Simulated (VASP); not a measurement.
Wanted: the native input for a VASP 6.6.1 run.

```yaml
Task: single point
Functional: PBE
Potentials_or_basis: VASP PAW PBE potentials, release 64 (Cd, F, Cl)
Cutoff: 520 eV
k_mesh: 12 × 12 × 1
Occupations: gaussian, width 0.01 eV
Spin: no spin polarisation
Dipole_correction: yes
Further_INCAR_settings: ALGO = Normal; EDIFF = 1e-06; NBANDS = 20
```

The structure of CdClF lies in POSCAR:

```
CdClF
1.0
    3.6618280218      0.0000000000      0.0000000000
   -1.8309140109      3.1712360912      0.0000000000
    0.0000000000      0.0000000000     28.9016170456
Cd F Cl
1 1 1
Direct
    0.0000000000      0.0000000000      0.3181696849
    0.3333333333      0.6666666667      0.3500716307
    0.6666666667      0.3333333333      0.2659624681
```

The input as run:

INCAR

```
  ALGO = Normal
  DIPOL = 0.5 0.5 0.311
  EDIFF = 1E-6
  ENCUT = 520
  GGA = PE
  IDIPOL = 3
  ISIF = 2
  ISMEAR = 0
  LASPH = T
  LCHARG = F
  LDIPOL = T
  LREAL = F
  LWAVE = F
  NBANDS = 20
  NELM = 100
  PREC = Accurate
  SIGMA = 0.01
```

KPOINTS

```
k-points
0
Gamma
  12 12 1
```

Potentials or basis: VASP PAW PBE potentials, release 64 (Cd, F, Cl).

Launch:

```bash
$ cat potpaw_PBE.64/Cd/POTCAR potpaw_PBE.64/F/POTCAR potpaw_PBE.64/Cl/POTCAR > POTCAR
$ mpirun -np 1 vasp_std > vasp.out
```

Results of the run:

The largest force is 0.293 eV/Å and the band gap on the k mesh is 3.19 eV.

Wall time 2.6 min on 1 thread of Intel(R) Xeon(R) Platinum 8259CL CPU @ 2.50GHz (Skylake/Cascade Lake) (shared host), peak memory 0.47 GiB.
